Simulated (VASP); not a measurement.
# Cu: single point with PBEsol

The system is Cu.

```
Cu
1.0
     0.00000    1.80610    1.73385
     1.80610    0.00000    1.73385
     1.80610    1.80610    0.00000
Cu
1
Direct
  0.00000 0.00000 0.00000
```

This cell differs from its parent crystal: ratio of the length along z to the lengths across it x 0.96, volume and fractional coordinates fixed.

| Property | Result |
| --- | --- |
| Program | VASP 6.6.1 |
| Task | single point |
| Functional | PBEsol |
| Potentials or basis | VASP PAW PBE potentials, release 64 (Cu) |
| Cutoff | 520 eV |
| k mesh | 32 × 32 × 32 |
| Occupations | gaussian, width 0.15 eV |
| Spin | no spin polarisation |

```
Pressure               : 0.8 GPa
Band gap on the k mesh : zero (an odd number of electrons rules out a gap without spin polarisation)
```

Stress tensor (GPa, compression positive):
```
0.04 0.00 0.00
0.00 0.04 0.00
0.00 0.00 2.19
```

Levels at points of the mesh, in eV from the Fermi level:
| k point | band 3 | band 4 | band 5 | band 6 | band 7 | band 8 | band 9 | band 10 |
| --- | --- | --- | --- | --- | --- | --- | --- | --- |
| (0.00, 0.00, 0.00) | -3.24 | -3.04 | -2.40 | -2.19 | 22.95 | 25.81 | 25.81 | 26.03 |
| (0.50, 0.00, 0.00) | -3.10 | -1.73 | -1.64 | -1.18 | 3.95 | 21.09 | 22.01 | 23.72 |
| (0.50, 0.50, 0.00) | -1.70 | -1.52 | -1.52 | 2.03 | 8.13 | 12.70 | 12.70 | 17.44 |
| (0.50, 0.00, 0.50) | -1.70 | -1.60 | -1.47 | 1.11 | 7.03 | 13.68 | 13.73 | 18.28 |

Run time: 6.8 min on 1 thread of Intel(R) Xeon(R) Platinum 8259CL CPU @ 2.50GHz (Skylake/Cascade Lake) (shared host), peak memory 0.41 GiB.

Caveat: the PAW data sets were made with another functional, which shifts forces and pressure a little.
